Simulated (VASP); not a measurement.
MgO:

```
Mg O
1.0
     3.48402    0.00000    0.00000
    -1.74201    3.01725    0.00000
     0.00000    0.00000    4.18532
Mg O
2 2
Cartesian
  0.0000 2.0115 1.0463
  1.7420 1.0057 3.1390
  1.7420 1.0057 1.0463
  0.0000 2.0115 3.1390
```

Base run:

```yaml
Program: VASP 6.6.1
Functional: HSE06
Potentials_or_basis: VASP PAW PBE potentials, release 64 (Mg, O)
Cutoff: 520 eV
k_mesh: 6 × 6 × 4
Occupations: gaussian, width 0.01 eV
Spin: no spin polarisation
```

Its results: band gap on the k mesh 5.02 eV; pressure -0.2 GPa.

The run is repeated on the same cell with these changes: functional from HSE06 to PBE0; further incar settings from ALGO = Normal; EDIFF = 1e-06; NBANDS = 16 to ALGO = Normal; EDIFF = 1e-07; NBANDS = 16. What comes out?

Band gap on the k mesh 5.75 eV; pressure -0.2 GPa.

Caveats: the PAW data sets were made with another functional, which shifts forces and pressure a little.

Wall-clock times with 4 atoms in the input: HSE06 single point, 13 min; PBE0 single point, 15 min. They ran on one MPI rank of AMD EPYC 9R45 (Zen 5). Each time covers all that its run computed. The hosts were shared with other jobs, which can slow a run.
